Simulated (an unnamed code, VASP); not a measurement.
# TiH3Br: VASP beside the unnamed code

```
CELL_PARAMETERS angstrom
3.76509 0.00000 0.00000
0.00000 3.76509 0.00000
0.00000 0.00000 4.76974
ATOMIC_POSITIONS crystal
Ti 0.50000 0.50000 0.66500
H 0.00000 0.50000 0.50000
H 0.50000 0.00000 0.50000
H 0.50000 0.50000 0.10760
Br 0.00000 0.00000 0.00000
```

Change from the starting cell: species swapped into the PrBPt3 type (P4mm, No. 99).

Alike in both runs: task single point; functional PBE; k mesh 4 × 4 × 4; occupations gaussian, width 0.1 eV; collinear spin.

|  | VASP | unnamed code |
| --- | --- | --- |
| version | VASP 6.6.1 | unnamed code |
| potentials or method | VASP PAW PBE potentials, release 64 (Ti_sv, H, Br) | scalar-relativistic, plane waves, PAW |
| plane-wave cutoff (eV) | 520 | 420 |
| valence electrons in the cell | 22 | 22 |

|  | VASP | unnamed code | unnamed code less VASP |
| --- | --- | --- | --- |
| gap on the k mesh at the Fermi level (eV) | 0.08 | 0.09 | +0.006 |
| least direct gap on the mesh (eV) | 0.18 | 0.18 | +0.003 |
| pressure (GPa) | -13.7 | -13.7 | +0.02 |
| traceless stress, the component that is largest in VASP (GPa) | -0.31 | -0.32 | -0.010 |
| rms of the force components (eV/Å) | 0.704 | 0.706 | +0.0022 |
| net moment per atom (μB) | 0.00 | 0.00 | 0.000 |

Atom by atom the forces differ by 0.002 eV/Å (rms over components). With one functional, cell and mesh, what is left measures potentials, basis and numerics. The unnamed code's warnings: seeded moment not kept.

How long it took:

|  | VASP | unnamed code |
| --- | --- | --- |
| wall time | not given | 7.6 s |
| run on | 1 core | 1 thread |
| processor | Intel Xeon Platinum 8488C (Sapphire Rapids) | Intel Xeon Platinum 8488C (Sapphire Rapids) |
| launch command | `mpirun -np 1 vasp_std > vasp.out` | `dft run input.yaml --threads 1 --pin off --max-ram 2560MiB --backend cpu --events-out ev --progress --plain --runs-dir out` |

Each run was timed once on a shared host, so it is rough. A time includes anything else that the run computed. The unnamed code was a development build.
